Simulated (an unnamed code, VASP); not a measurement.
One calculation of AlN, two programs

```xyz
8
Lattice="-1.6378 2.8368 0.0000 0.0000 0.0000 4.1006 4.9135 2.8368 0.0000" Properties=species:S:1:pos:R:3 pbc="T T T"
Al    0.3720    1.5192    3.0755
Al    1.6378    4.7280    3.0755
Al    1.6378    0.9456    1.0252
Al    3.2757    3.7824    1.0252
N     0.0000    1.8912    1.0252
N     1.6378    4.7280    1.0252
N     1.6378    0.9456    3.0755
N     3.2757    3.7824    3.0755
```

Alike in both runs: task single point; functional LDA; k mesh 8 × 6 × 4; occupations gaussian, width 0.05 eV; no spin polarisation.

|  | VASP | unnamed code |
| --- | --- | --- |
| version | VASP 6.6.1 | unnamed code |
| potentials or method | VASP PAW LDA potentials, release 64 (Al, N), cutoff 520 eV | scalar-relativistic, plane waves, PAW |
| valence electrons in the cell | 32 | 32 |

```tsv
	VASP	unnamed code	unnamed code less VASP
gap on the k mesh at the Fermi level (eV)	3.39	3.38	-0.008
least direct gap on the mesh (eV)	3.39	3.38	-0.008
pressure (GPa)	20.6	19.8	-0.79
traceless stress, the component that is largest in VASP (GPa)	32.57	32.21	-0.355
rms of the force components (eV/Å)	7.347	7.294	-0.0536
```

LDA's correlation is that of Perdew and Zunger in VASP and of Perdew and Wang (1992) in the unnamed code. Atom by atom the forces differ by 0.055 eV/Å (rms over components).

Cost of the runs:

|  | VASP | unnamed code |
| --- | --- | --- |
| wall time | not given | 12 s |
| run on | 1 core | 2 threads |
| processor | AMD EPYC 9R45 (Zen 5) | Arm Neoverse N1 |
| launch command | `mpirun -np 1 vasp_std > vasp.out` | `dft run input.yaml --threads 2 --pin off --max-ram 4096MiB --backend cpu --events-out ev --progress --plain --runs-dir out` |

Each time is that of a single run on a shared host, so it is rough. A run may also have computed things that aren't shown. The unnamed code was a development build. These times show the scale of the cost.
